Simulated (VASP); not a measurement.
# ZnAu (Pm-3m) in VASP: further runs, part 2 of 2

VASP 6.6.1. Earlier steps stand in the parts before.

**3. Single point, r2SCAN (15.68 Å³/atom)**

This run uses another cell than the first one, of 15.68 Å³/atom.

Contents of POSCAR:

```
ZnAu
1.0
    3.1536627711      0.0000000000      0.0000000000
    0.0000000000      3.1536627711      0.0000000000
    0.0000000000      0.0000000000      3.1536627711
Zn Au
1 1
Direct
    0.5000000000      0.5000000000      0.5000000000
    0.0000000000      0.0000000000      0.0000000000
```

Contents of INCAR.step1:

```
ALGO     = Normal         # electronic algorithm
EDIFF    = 1E-5           # SCF threshold, eV
ENCUT    = 550            # plane-wave cutoff, eV
GGA      = PE             # functional
GGA_COMPAT= F            
ISMEAR   = 0              # smearing method
LASPH    = T              # aspherical terms in the spheres
LCHARG   = F              # write CHGCAR
LREAL    = F              # projectors in reciprocal space
LWAVE    = T              # write WAVECAR
NBANDS   = 18             # bands
NELM     = 120            # most SCF steps
PREC     = Accurate       # precision mode
SIGMA    = 0.05           # smearing width, eV
```

Contents of INCAR.step2:

```
ALGO     = Normal         # electronic algorithm
EDIFF    = 1E-6           # SCF threshold, eV
ENCUT    = 550            # plane-wave cutoff, eV
GGA_COMPAT= F            
ISIF     = 2              # what is computed and relaxed
ISMEAR   = 0              # smearing method
ISTART   = 1            
LASPH    = T              # aspherical terms in the spheres
LCHARG   = F              # write CHGCAR
LMIXTAU  = T            
LREAL    = F              # projectors in reciprocal space
LWAVE    = F              # write WAVECAR
METAGGA  = R2SCAN         # meta-GGA
NBANDS   = 18             # bands
NELM     = 120            # most SCF steps
PREC     = Accurate       # precision mode
SIGMA    = 0.05           # smearing width, eV
```

Contents of KPOINTS:

```
k-points
0
Gamma
  10 10 10
```

Potentials or basis: VASP PAW PBE potentials, release 64 (Zn, Au).

On the command line:

```console
cat potpaw_PBE.64/Zn/POTCAR potpaw_PBE.64/Au/POTCAR > POTCAR
cp INCAR.step1 INCAR
mpirun -np 1 vasp_std > vasp.out
cp INCAR.step2 INCAR
mpirun -np 1 vasp_std > vasp.out
```

OUTCAR:

```text
EDIFF = 1E-6
   ENCUT = 550
   ISIF = 2
   ISMEAR = 0
   ISTART = 1
   LASPH = T
   LREAL = F
   METAGGA = R2SCAN
   NELM = 120
   PREC = Accurate

 ion  position               nearest neighbor table
   1  0.500  0.500  0.500-   2 2.73   2 2.73   2 2.73   2 2.73   2 2.73   2 2.73   2 2.73   2 2.73

   2  0.000  0.000  0.000-   1 2.73   1 2.73   1 2.73   1 2.73   1 2.73   1 2.73   1 2.73   1 2.73

  LATTYP: Found a simple cubic cell.
 ALAT       =     3.1536627711

  Lattice vectors:

 A1 = (   3.1536627711,   0.0000000000,   0.0000000000)
 A2 = (   0.0000000000,   3.1536627711,   0.0000000000)
 A3 = (   0.0000000000,   0.0000000000,   3.1536627711)

Analysis of symmetry for initial positions (statically):
=====================================================================
 Subroutine PRICEL returns:
 Original cell was already a primitive cell.

 Routine SETGRP: Setting up the symmetry group for a
 simple cubic supercell.

 Subroutine GETGRP returns: Found 48 space group operations
 (whereof 48 operations were pure point group operations)
 out of a pool of 48 trial point group operations.
[... 159 lines left out ...]
  free energy    TOTEN  =       -59.93670268 eV

  energy without entropy =      -59.93568381  energy(sigma->0) =      -59.93619325

 E-fermi :   6.9707     XC(G=0): -13.3844

 val. band max:        6.9682573284   @ k =   0.3000   0.1000   0.1000
 cond. band min:       7.0292474171   @ k =   0.4000   0.3000   0.2000
 fundamental gap:      0.0609900887
 Fermi energy:         6.9706841977

 k-point     1 :       0.0000    0.0000    0.0000
  band No.  band energies     occupation
      1      -4.0559      2.00000
      2      -1.5703      2.00000
      3      -1.5703      2.00000
      4      -0.8761      2.00000
      5      -0.8761      2.00000
      6      -0.8761      2.00000
[... 481 lines left out ...]
      5      -0.9104      2.00000
      6      -0.7592      2.00000
[... 10 lines left out ...]
     17      20.5186      0.00000
     18      22.3117      0.00000

 [... further k-points ...]

------------------------ aborting loop because EDIFF is reached ----------------------------------------

  FORCE on cell =-STRESS in cart. coord.  units (eV):
  Direction    XX          YY          ZZ          XY          YZ          ZX
  --------------------------------------------------------------------------------------
  -------------------------------------------------------------------------------------
  Total       -0.0945375     -0.0945375     -0.0945375      0.0000000      0.0000000     -0.0000000
  in kB       -4.8291298     -4.8291298     -4.8291298      0.0000000      0.0000000     -0.0000000
  external PRESSURE =      -4.8291298 kB  Pullay stress =       0.0000000 kB

 VOLUME and BASIS-vectors are now :
 -----------------------------------------------------------------------------
  energy-cutoff  :      550.00
  volume of cell :       31.37
      direct lattice vectors                 reciprocal lattice vectors
     3.153662771  0.000000000  0.000000000     0.317091608  0.000000000  0.000000000
     0.000000000  3.153662771  0.000000000     0.000000000  0.317091608  0.000000000
     0.000000000  0.000000000  3.153662771     0.000000000  0.000000000  0.317091608

 POSITION                                       TOTAL-FORCE (eV/Angst)
 -----------------------------------------------------------------------------------
      1.57683      1.57683      1.57683         0.000000      0.000000      0.000000
      0.00000      0.00000      0.00000         0.000000      0.000000      0.000000
 -----------------------------------------------------------------------------------
    total drift:                                0.000000      0.000000     -0.000000

  FREE ENERGIE OF THE ION-ELECTRON SYSTEM (eV)
  ---------------------------------------------------
  free  energy   TOTEN  =       -59.9367026840 eV

  energy  without entropy=      -59.9356838143  energy(sigma->0) =      -59.93619325
```

OUTCAR.step1:

```text
EDIFF = 1E-5
   ENCUT = 550
   GGA = PE
   ISMEAR = 0
   LASPH = T
[... 725 lines left out ...]
 -----------------------------------------------------------------------------------
      1.57683      1.57683      1.57683         0.000000      0.000000      0.000000
      0.00000      0.00000      0.00000         0.000000      0.000000      0.000000
 -----------------------------------------------------------------------------------
    total drift:                                0.000000      0.000000     -0.000000

  FREE ENERGIE OF THE ION-ELECTRON SYSTEM (eV)
  ---------------------------------------------------
  free  energy   TOTEN  =        -4.7379975254 eV

  energy  without entropy=       -4.7372351501  energy(sigma->0) =       -4.73761634
```

It took 74 s on 1 thread of Intel Xeon 8481C, shared host; peak memory 0.17 GiB.

What came out:

| Quantity | Value |
| --- | --- |
| Free energy | -59.9367 eV |
| Pressure | -0.5 GPa |
| Band gap on the k mesh | zero (an odd number of electrons rules out a gap without spin polarisation) |

Caveat: the PAW data sets were made with another functional, which shifts forces and pressure a little; spin-orbit coupling is left out, which moves the levels of the heavy elements.

**4. Single point, r2SCAN**

This run uses another cell than the first one, of 16.16 Å³/atom.

Contents of POSCAR:

```
ZnAu
1.0
    3.1856354784      0.0000000000      0.0000000000
    0.0000000000      3.1856354784      0.0000000000
    0.0000000000      0.0000000000      3.1856354784
Zn Au
1 1
Direct
    0.5000000000      0.5000000000      0.5000000000
    0.0000000000      0.0000000000      0.0000000000
```

Contents of INCAR.step1:

```
SYSTEM = ZnAu
  PREC = Accurate
  ENCUT = 550
  ISMEAR = 0
  SIGMA = 0.05
  LREAL = .False.
  LASPH = .True.
  NELM = 120
  NBANDS = 18
  GGA = PE
  ALGO = Normal
  EDIFF = 1E-5
  LWAVE = .True.
  LCHARG = .False.
  GGA_COMPAT = .False.
```

Contents of INCAR.step2:

```
SYSTEM = ZnAu
  PREC = Accurate
  ENCUT = 550
  EDIFF = 1E-6
  ISMEAR = 0
  SIGMA = 0.05
  LREAL = .False.
  LASPH = .True.
  NELM = 120
  ALGO = Normal
  ISIF = 2
  LWAVE = .False.
  LCHARG = .True.
  METAGGA = R2SCAN
  LMIXTAU = .True.
  LELF = .True.
  LVHAR = .True.
  NBANDS = 18
  ISTART = 1
  GGA_COMPAT = .False.
```

Contents of KPOINTS:

```
regular mesh
0
Gamma
  10 10 10
  0 0 0
```

On the command line:

```console
cat potpaw_PBE.64/Zn/POTCAR potpaw_PBE.64/Au/POTCAR > POTCAR
cp INCAR.step1 INCAR
mpirun -np 1 vasp_std > vasp.out
cp INCAR.step2 INCAR
mpirun -np 1 vasp_std > vasp.out
```

Wall time 48 s (1 thread of Intel Xeon 8481C, shared host); peak memory 0.17 GiB.

It converged, with:

* Free energy: -59.9218 eV
* Pressure: -4.2 GPa
* Band gap on the k mesh: zero (an odd number of electrons rules out a gap without spin polarisation)

Levels at points of the mesh, in eV from the Fermi level:
```
           k point  band 10  band 11  band 12  band 13  band 14  band 15
(0.00, 0.00, 0.00)    -3.98    -3.98     5.18     5.18     5.18     8.94
(0.50, 0.00, 0.00)    -5.10    -4.11    -2.59    10.70    11.26    11.26
(0.50, 0.50, 0.00)    -3.41    -1.92    -1.92     0.64     2.48    10.80
(0.50, 0.50, 0.50)    -3.36     1.63     3.47     3.78     3.78     3.78
```

Caveat: the cell stands under tension; the PAW data sets were made with another functional, which shifts forces and pressure a little; spin-orbit coupling is left out, which moves the levels of the heavy elements.

**5. Summary**

```tsv
cell	gap on the mesh (eV)	pressure (GPa)
a = 3.148 Å, 2 atoms	none	0.3
a = 3.154 Å, 2 atoms	none	-0.5
a = 3.186 Å, 2 atoms	none	-4.2
```

Alike in all rows: task single point; level r2SCAN; potentials or basis VASP PAW PBE potentials, release 64 (Zn, Au); no spin polarisation; k mesh 10 × 10 × 10; cutoff (eV) 550; smearing gaussian 0.05 eV.

Caveats: the PAW data sets were made with another functional, which shifts forces and pressure a little; spin-orbit coupling is left out, which moves the levels of the heavy elements; the cell stands under tension (at least some runs).

Total energies depend on the potentials used, so only differences within one code and one set of settings carry meaning.

The gap in the log of VASP goes by the Fermi energy; the results here count the filled bands.